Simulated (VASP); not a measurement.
# RbBr3 (I4/mmm) in VASP: single point with PBE

Aim: the single point of RbBr3 with PBE.

Everything below comes from runs of VASP 6.6.1. Logs are shortened: lines on timing, memory, paths and dates and some standing lists are left out, and cuts for length are marked.

### 1 The cell of the first run

The structure is tetragonal, space group I4/mmm (No. 139). Conventional cell: a = 4.517 Å, b = 4.517 Å, c = 12.874 Å, α = 90.00°, β = 90.00°, γ = 90.00°. Within 4.2 Å of Rb (site symmetry 4/mmm) lie 12 Br at 3.19 to 3.93 Å. Within 4.2 Å of Br (site symmetry -4m2) lie 8 Br at 3.19 to 3.93 Å and 4 Rb at 3.93 Å. Br (site symmetry 4/mmm) has 4 Rb at 3.19 Å and 8 Br at 3.93 Å within 4.2 Å.

### 2 Single point, PBE

Contents of INCAR:

```
SYSTEM = RbBr3
ALGO     = Normal         ! electronic algorithm
EDIFF    = 1E-6           ! SCF threshold, eV
ENCUT    = 500            ! plane-wave cutoff, eV
GGA      = PE             ! functional
GGA_COMPAT= .FALSE.      
ISIF     = 2              ! what is computed and relaxed
ISMEAR   = -1             ! smearing method
LASPH    = .TRUE.         ! aspherical terms in the spheres
LCHARG   = .TRUE.         ! write CHGCAR
LELF     = .TRUE.         ! ELF
LREAL    = .FALSE.        ! projectors in reciprocal space
LVHAR    = .TRUE.       
LWAVE    = .FALSE.        ! write WAVECAR
NBANDS   = 23             ! bands
NELM     = 120            ! most SCF steps
PREC     = Accurate       ! precision mode
SIGMA    = 0.02           ! smearing width, eV
```

Contents of KPOINTS:

```
k-points
0
G
  14 14 14
  0 0 0
```

Contents of POSCAR:

```
RbBr3
1.0
   -2.2585671000      2.2585671000      6.4370042300
    2.2585671000     -2.2585671000      6.4370042300
    2.2585671000      2.2585671000     -6.4370042300
Rb Br
1 3
Direct
    0.0000000000      0.0000000000      0.0000000000
    0.7500000000      0.2500000000      0.5000000000
    0.2500000000      0.7500000000      0.5000000000
    0.5000000000      0.5000000000      0.0000000000
```

Potentials or basis: VASP PAW PBE potentials, release 64 (Rb_sv, Br).

On the command line:

```sh
cat potpaw_PBE.64/Rb_sv/POTCAR potpaw_PBE.64/Br/POTCAR > POTCAR
mpirun -np 1 vasp_std > vasp.out
```

OUTCAR:

```text
SYSTEM = RbBr3
   EDIFF = 1E-6
   ENCUT = 500
   GGA = PE
   ISIF = 2
   ISMEAR = -1
   LASPH = .TRUE.
   LREAL = .FALSE.
   NELM = 120
   PREC = Accurate

 ion  position               nearest neighbor table
   1  0.000  0.000  0.000-   4 3.19   4 3.19   4 3.19   4 3.19   2 3.93   2 3.93   3 3.93   3 3.93
                             3 3.93   2 3.93   3 3.93   2 3.93
   2  0.750  0.250  0.500-   1 3.93   1 3.93   1 3.93   1 3.93
   3  0.250  0.750  0.500-   1 3.93   1 3.93   1 3.93   1 3.93
   4  0.500  0.500  0.000-   1 3.19   1 3.19   1 3.19   1 3.19

  LATTYP: Found a body centered tetragonal cell.
 ALAT       =     4.5171342000
 C/A-ratio  =     2.8500389605

  Lattice vectors:

 A1 = (  -2.2585671000,   2.2585671000,   6.4370042300)
 A2 = (   2.2585671000,  -2.2585671000,   6.4370042300)
 A3 = (   2.2585671000,   2.2585671000,  -6.4370042300)

Analysis of symmetry for initial positions (statically):
=====================================================================
 Subroutine PRICEL returns:
 Original cell was already a primitive cell.

 Routine SETGRP: Setting up the symmetry group for a
 body centered tetragonal supercell.

 Subroutine GETGRP returns: Found 16 space group operations
 (whereof 16 operations were pure point group operations)
 out of a pool of 16 trial point group operations.

The static configuration has the point symmetry D_4h.

Analysis of symmetry for dynamics (positions and initial velocities):
=====================================================================
 Subroutine PRICEL returns:
 Original cell was already a primitive cell.

 Routine SETGRP: Setting up the symmetry group for a
 body centered tetragonal supercell.

 Subroutine GETGRP returns: Found 16 space group operations
 (whereof 16 operations were pure point group operations)
 out of a pool of 16 trial point group operations.

The dynamic configuration has the point symmetry D_4h.

 Subroutine INISYM returns: Found 16 space group operations
 (whereof 16 operations are pure point group operations),
 and found     1 'primitive' translations

----------------------------------------------------------------------------------------

                                     Primitive cell

  volume of cell :     131.3439

  direct lattice vectors                    reciprocal lattice vectors
    -2.258567100  2.258567100  6.437004230     0.000000000  0.221379298  0.077675885
     2.258567100 -2.258567100  6.437004230     0.221379298  0.000000000  0.077675885
     2.258567100  2.258567100 -6.437004230     0.221379298  0.221379298  0.000000000

  length of vectors
     7.185908025  7.185908025  7.185908025     0.234611033  0.234611033  0.313077606

  position of ions in fractional coordinates (direct lattice)
     0.000000000  0.000000000  0.000000000
     0.750000000  0.250000000  0.500000000
     0.250000000  0.750000000  0.500000000
     0.500000000  0.500000000  0.000000000

  ion indices of the primitive-cell ions
   primitive index   ion index
                 1           1
                 2           2
                 3           3
                 4           4

----------------------------------------------------------------------------------------

 KPOINTS: k-points

Automatic generation of k-mesh.
 Grid dimensions read from file:
 generate k-points for:   14   14   14

 Generating k-lattice:

  Cartesian coordinates                     Fractional coordinates (reciprocal lattice)
     0.000000000  0.015812807  0.005548277     0.071428571  0.000000000  0.000000000
     0.015812807  0.000000000  0.005548277     0.000000000  0.071428571  0.000000000
     0.015812807  0.015812807  0.000000000     0.000000000  0.000000000  0.071428571

  Length of vectors
     0.016757931  0.016757931  0.022362686

  Shift w.r.t. Gamma in fractional coordinates (k-lattice)
     0.000000000  0.000000000  0.000000000

 Subroutine IBZKPT returns following result:
 ===========================================

 Found    244 irreducible k-points:

 Following reciprocal coordinates:
            Coordinates               Weight
  0.000000  0.000000  0.000000      1.000000
  0.071429 -0.000000  0.000000      8.000000
  0.142857 -0.000000  0.000000      8.000000
  0.214286 -0.000000  0.000000      8.000000
  0.285714 -0.000000  0.000000      8.000000
  0.357143  0.000000 -0.000000      8.000000
[... 16 lines left out ...]
  0.214286  0.142857  0.000000     16.000000
  0.285714  0.142857  0.000000     16.000000
 [... further k-points ...]
   k-points           NKPTS =    244   k-points in BZ     NKDIM =    244   number of bands    NBANDS=     23
   number of dos      NEDOS =    301   number of ions     NIONS =      4
   total plane-waves  NPLWV = 157464
   dimension x,y,z NGX =    54 NGY =   54 NGZ =   54
   dimension x,y,z NGXF=   108 NGYF=  108 NGZF=  108
   ions per type =               1   3
   NGX,Y,Z   is equivalent  to a cutoff of  12.49, 12.49, 12.49 a.u.
   NGXF,Y,Z  is equivalent  to a cutoff of  24.99, 24.99, 24.99 a.u.
 SYSTEM =  RbBr3
   PREC   = accura    normal or accurate (medium, high low for compatibility)
   ISTART =      0    job   : 0-new  1-cont  2-samecut
   ICHARG =      2    charge: 1-file 2-atom 10-const
   ISPIN  =      1    spin polarized calculation?
   LNONCOLLINEAR =      F non collinear calculations
   LSORBIT =      F    spin-orbit coupling
   LASPH  =      T    aspherical Exc in radial PAW
   ENCUT  =  500.0 eV  36.75 Ry    6.06 a.u.  13.10 13.10 13.10*2*pi/ulx,y,z
   NELM   =    120;   NELMIN=  2; NELMDL= -5     # of ELM steps
   EDIFF  = 0.1E-05   stopping-criterion for ELM
   LREAL  =      F    real-space projection
   EDIFFG = 0.1E-04   stopping-criterion for IOM
   NSW    =      0    number of steps for IOM
   IBRION =     -1    ionic relax: 0-MD 1-quasi-New 2-CG
   NFREE  =      0    steps in history (QN), initial steepest desc. (CG)
   ISIF   =      2    stress and relaxation
   ISYM   =      2    0-nonsym 1-usesym 2-fastsym
   POTIM  = 0.5000    time-step for ionic-motion
   TEBEG  =    0.0;   TEEND  =   0.0 temperature during run
   PSTRESS=    0.0 pullay stress
   NELECT =      30.0000    total number of electrons
   NUPDOWN=      -1.0000    fix difference up-down
   EMIN   =  10.00;   EMAX   =-10.00  energy-range for DOS
   EFERMI =   0.00;   METHOD = LEGACY
   ISMEAR =    -1;   SIGMA  =   0.02  broadening in eV -4-tet -1-fermi 0-gaus
   EFERMI_NEDOS =   21; number of points for ismear=-14 and -15
   IALGO  =     38    algorithm
   IMIX   =      4    mixing-type and parameters
     AMIX     =   0.40;   BMIX     =  1.00
     AMIX_MAG =   1.60;   BMIX_MAG =  1.00
  volume/ion in A,a.u.               =      32.84       221.59
  Fermi-wavevector in a.u.,A,eV,Ry     =   1.000719  1.891084 13.625388  1.001438
  Thomas-Fermi vector in A             =   2.133093
   LORBIT       =      0    0 simple, 1 ext, 2 COOP (PROOUT), +10 PAW based schemes
   GGA     = PE    functional components
   LHFCALC =     F    Hartree Fock is set to
   AEXX    =    0.0000 exact exchange contribution
   IVDW    =     0    specifies the selected vdW correction
   LEPSILON=     F    determine dielectric tensor
   LRPA    =     F    only Hartree local field effects (RPA)
 non-spin polarized calculation
  energy-cutoff  :      500.00
  volume of cell :      131.34
 maximum number of plane-waves:      3367
 NGX is ok and might be reduce to    54

 number of electron      29.9999999 magnetization

 Free energy of the ion-electron system (eV)
  ---------------------------------------------------
  ext. energy  EPLUGINS =         0.00000000
  ---------------------------------------------------
  free energy    TOTEN  =        -8.27249041 eV

  energy without entropy =       -8.26565545  energy(sigma->0) =       -8.26907293

 E-fermi :  -0.3774     XC(G=0):  -8.1956

 val. band max:       -0.3805743236   @ k =  -0.3571   0.0714   0.0000
 cond. band min:      -0.3765302164   @ k =  -0.2143   0.2143   0.1429
 fundamental gap:      0.0040441071
 Fermi energy:        -0.3774114805

 k-point     1 :       0.0000    0.0000    0.0000
  band No.  band energies     occupation
      1     -24.7843      2.00000
      2     -14.8618      2.00000
      3     -13.4598      2.00000
      4     -12.8877      2.00000
      5      -9.0191      2.00000
      6      -8.9167      2.00000
[... 15 lines left out ...]
     22       8.6824      0.00000
     23       8.6824      0.00000

 k-point     2 :       0.0714   -0.0000    0.0000
  band No.  band energies     occupation
      1     -24.7838      2.00000
      2     -14.8462      2.00000
      3     -13.4793      2.00000
      4     -12.8939      2.00000
      5      -9.0167      2.00000
      6      -8.9135      2.00000
[... 15 lines left out ...]
     22       8.5292      0.00000
     23       8.6455      0.00000

 k-point     3 :       0.1429   -0.0000    0.0000
  band No.  band energies     occupation
      1     -24.7825      2.00000
      2     -14.7998      2.00000
      3     -13.5366      2.00000
      4     -12.9112      2.00000
      5      -9.0099      2.00000
      6      -8.9043      2.00000
[... 15 lines left out ...]
     22       8.4890      0.00000
     23       8.6019      0.00000
[... 495 lines left out ...]
 k-point    23 :       0.2143    0.1429    0.0000
  band No.  band energies     occupation
      1     -24.7787      2.00000
      2     -14.6703      2.00000
      3     -13.6810      2.00000
      4     -12.9424      2.00000
      5      -8.9887      2.00000
      6      -8.9647      2.00000
[... 15 lines left out ...]
     22       8.1668      0.00000
     23       9.3195      0.00000

 k-point    24 :       0.2857    0.1429    0.0000
  band No.  band energies     occupation
      1     -24.7765      2.00000
      2     -14.5749      2.00000
      3     -13.7855      2.00000
      4     -12.9591      2.00000
      5      -8.9792      2.00000
      6      -8.9582      2.00000
[... 15 lines left out ...]
     22       8.4011      0.00000
     23       9.3901      0.00000

 [... further k-points ...]

------------------------ aborting loop because EDIFF is reached ----------------------------------------

  FORCE on cell =-STRESS in cart. coord.  units (eV):
  Direction    XX          YY          ZZ          XY          YZ          ZX
  --------------------------------------------------------------------------------------
  -------------------------------------------------------------------------------------
  Total        0.4262588      0.4262588      0.8724642      0.0000000      0.0000000      0.0000000
  in kB        5.1996505      5.1996505     10.6426162      0.0000000      0.0000000      0.0000000
  external PRESSURE =       7.0139724 kB  Pullay stress =       0.0000000 kB

 VOLUME and BASIS-vectors are now :
 -----------------------------------------------------------------------------
  energy-cutoff  :      500.00
  volume of cell :      131.34
      direct lattice vectors                 reciprocal lattice vectors
    -2.258567100  2.258567100  6.437004230     0.000000000  0.221379298  0.077675885
     2.258567100 -2.258567100  6.437004230     0.221379298  0.000000000  0.077675885
     2.258567100  2.258567100 -6.437004230     0.221379298  0.221379298  0.000000000

 POSITION                                       TOTAL-FORCE (eV/Angst)
 -----------------------------------------------------------------------------------
      0.00000      0.00000      0.00000        -0.000000     -0.000000      0.000000
      0.00000      2.25857      3.21850         0.000000     -0.000000      0.000000
      2.25857      0.00000      3.21850        -0.000000      0.000000     -0.000000
      0.00000      0.00000      6.43700        -0.000000     -0.000000      0.000000
 -----------------------------------------------------------------------------------
    total drift:                               -0.000000      0.000000      0.000000

  FREE ENERGIE OF THE ION-ELECTRON SYSTEM (eV)
  ---------------------------------------------------
  free  energy   TOTEN  =        -8.2724904099 eV

  energy  without entropy=       -8.2656554534  energy(sigma->0) =       -8.26907293
```

It took 57 min on 1 thread of AMD EPYC 9755, shared host; peak memory 0.76 GiB.

Results:

```
Free energy            : -8.2725 eV
Pressure               : 0.7 GPa
Band gap on the k mesh : zero (bands 15 and 16 overlap by 1.01 eV)
```
